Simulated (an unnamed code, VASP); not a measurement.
**Two plane-wave programs on SiHC**

INCAR

```
SYSTEM = SiHC
ALGO = Normal ; EDIFF = 1E-6
ENCUT = 600 ; GGA = PE
GGA_COMPAT = .FALSE. ; ISIF = 2
ISMEAR = 0 ; LASPH = .TRUE.
LCHARG = .FALSE. ; LREAL = .FALSE.
LWAVE = .FALSE. ; NBANDS = 30
NELM = 120 ; PREC = Accurate
SIGMA = 0.2
```

Contents of KPOINTS:

```
k-points
0
G
  8 4 4
  0 0 0
```

Contents of POSCAR:

```
SiHC
1.0
    3.1381530423      0.0000000000      0.0000000000
    0.0000000000      5.4354405113      0.0000000000
    0.0000000000      0.0000000000      7.3158114715
Si H C
4 4 4
Direct
    0.0000000000      0.0000000000      0.0471229887
    0.5000000000      0.5000000000      0.0471229887
    0.5000000000      0.5000000000      0.5471229887
    1.0000000000      0.0000000000      0.5471229887
    0.5000000000      0.1666666667      0.8206927932
    1.0000000000      0.6666666667      0.8206927932
    1.0000000000      0.3333333333      0.3206927932
    0.5000000000      0.8333333333      0.3206927932
    0.5000000000      0.1666666667      0.9768242081
    1.0000000000      0.6666666667      0.9768242081
    1.0000000000      0.3333333333      0.4768242081
    0.5000000000      0.8333333333      0.4768242081
```

Input for the unnamed code:

```yaml
crystal:
  lattice:
    - [3.1381530423, 0.0, 0.0]
    - [0.0, 5.4354405113, 0.0]
    - [0.0, 0.0, 7.3158114715]
  atoms:
    - { symbol: Si, position: [0.0, 0.0, 0.0471229887] }
    - { symbol: Si, position: [0.5, 0.5, 0.0471229887] }
    - { symbol: Si, position: [0.5, 0.5, 0.5471229887] }
    - { symbol: Si, position: [1.0, 0.0, 0.5471229887] }
    - { symbol: H, position: [0.5, 0.1666666667, 0.8206927932] }
    - { symbol: H, position: [1.0, 0.6666666667, 0.8206927932] }
    - { symbol: H, position: [1.0, 0.3333333333, 0.3206927932] }
    - { symbol: H, position: [0.5, 0.8333333333, 0.3206927932] }
    - { symbol: C, position: [0.5, 0.1666666667, 0.9768242081] }
    - { symbol: C, position: [1.0, 0.6666666667, 0.9768242081] }
    - { symbol: C, position: [1.0, 0.3333333333, 0.4768242081] }
    - { symbol: C, position: [0.5, 0.8333333333, 0.4768242081] }
basis:
  ecutwfc: 420
kpoints:
  mp_grid: { grid: [8, 4, 4] }
hamiltonian:
  xc: pbe
scf:
  occupations: { method: gaussian, width: 0.2 }
  lower_state_search: "off"
output:
  forces: true
  stress: true
  eigenvalues: true
```

Alike in both runs: task single point; functional PBE; k mesh 8 × 4 × 4; occupations gaussian, width 0.2 eV; no spin polarisation.

|  | VASP | unnamed code |
| --- | --- | --- |
| version | VASP 6.6.1 | unnamed code |
| potentials or method | VASP PAW PBE potentials, release 64 (Si, H, C), cutoff 600 eV | scalar-relativistic, plane waves, PAW |
| valence electrons in the cell | 36 | 36 |

VASP gave:

```
gap on the k mesh at the Fermi level (eV) : none
pressure (GPa)                            : -0.1
rms of the force components (eV/Å)        : 0.029
```

**Question.** Estimate the unnamed code's values.

**Answer.** gap on the k mesh at the Fermi level (eV): none; pressure (GPa): 0.0; rms of the force components (eV/Å): 0.020.

Atom by atom the forces differ by 0.010 eV/Å (rms over components). A gap of «none» marks a metal or a gap that the smearing closes.

Time and hardware:

|  | unnamed code | VASP |
| --- | --- | --- |
| wall time | 17 s | not given |
| run on | 1 thread | 1 core |
| processor | Intel Xeon at 2.7 GHz | AMD EPYC 7R13 |
| launch command | `dft run input.yaml --threads 1 --pin off --max-ram 2560MiB --backend cpu --events-out ev --progress --plain --runs-dir out` | `mpirun -np 1 vasp_std > vasp.out` |

Each run was timed once on a host shared with other jobs, which can slow it. A time includes anything else that the run computed. The unnamed code was a development build.
